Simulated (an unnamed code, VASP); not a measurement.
TaAs3 in VASP and in the unnamed code

```
CELL_PARAMETERS angstrom
3.93030 2.26916 2.81019
-3.93030 2.26916 2.81019
0.00000 -4.53832 2.81019
ATOMIC_POSITIONS crystal
Ta 0.16874 0.16874 0.16874
Ta 0.83126 0.83126 0.83126
As 0.76390 0.32707 0.76390
As 0.76390 0.76390 0.32707
As 0.32707 0.76390 0.76390
As 0.23610 0.67293 0.23610
As 0.67293 0.23610 0.23610
As 0.23610 0.23610 0.67293
```

Alike in both runs: task relaxation of cell and atoms; functional PBE; k mesh 6 × 6 × 6; occupations gaussian, width 0.1 eV; no spin polarisation.

|  | VASP | unnamed code |
| --- | --- | --- |
| version | VASP 6.6.1 | unnamed code |
| potentials or method | VASP PAW PBE potentials, release 64 (Ta_pv, As) | scalar-relativistic, plane waves, PAW |
| plane-wave cutoff (eV) | 600 | 420 |
| valence electrons in the cell | 52 | 116 |

VASP gave:

| Item | Value |
| --- | --- |
| gap on the k mesh at the Fermi level, each at its own relaxed structure (eV) | none |
| relaxed volume (Å³/atom) | 19.27 |
| relaxed length of the cell vector where the two differ most in proportion (Å) | 5.373 |

Problem. What did the unnamed code give for the same quantities?

Solution. gap on the k mesh at the Fermi level, each at its own relaxed structure (eV): none; relaxed volume (Å³/atom): 19.23; relaxed length of the cell vector where the two differ most in proportion (Å): 5.369.

A gap of «none» marks a metal or a gap that the smearing closes. VASP's potentials hold 52 valence electrons a cell and the unnamed code's 116, so a difference there can come from the potentials and not from the codes.

Neither program's run includes spin-orbit coupling.

How long it took:

|  | VASP | unnamed code |
| --- | --- | --- |
| wall time | not given | 178 s |
| run on | 1 core | 1 thread |
| processor | Intel Xeon 6975P-C (Granite Rapids) | Arm Neoverse V2 |
| launch command | `mpirun -np 1 vasp_std > vasp.out` | `dft run input.yaml --threads 1 --pin off --max-ram 2560MiB --backend cpu --events-out ev --progress --plain --runs-dir out` |

Each time is that of a single run on a host shared with other jobs, which can slow it. The unnamed code's time covers its whole relaxation, of 9 steps. The unnamed code was a development build.
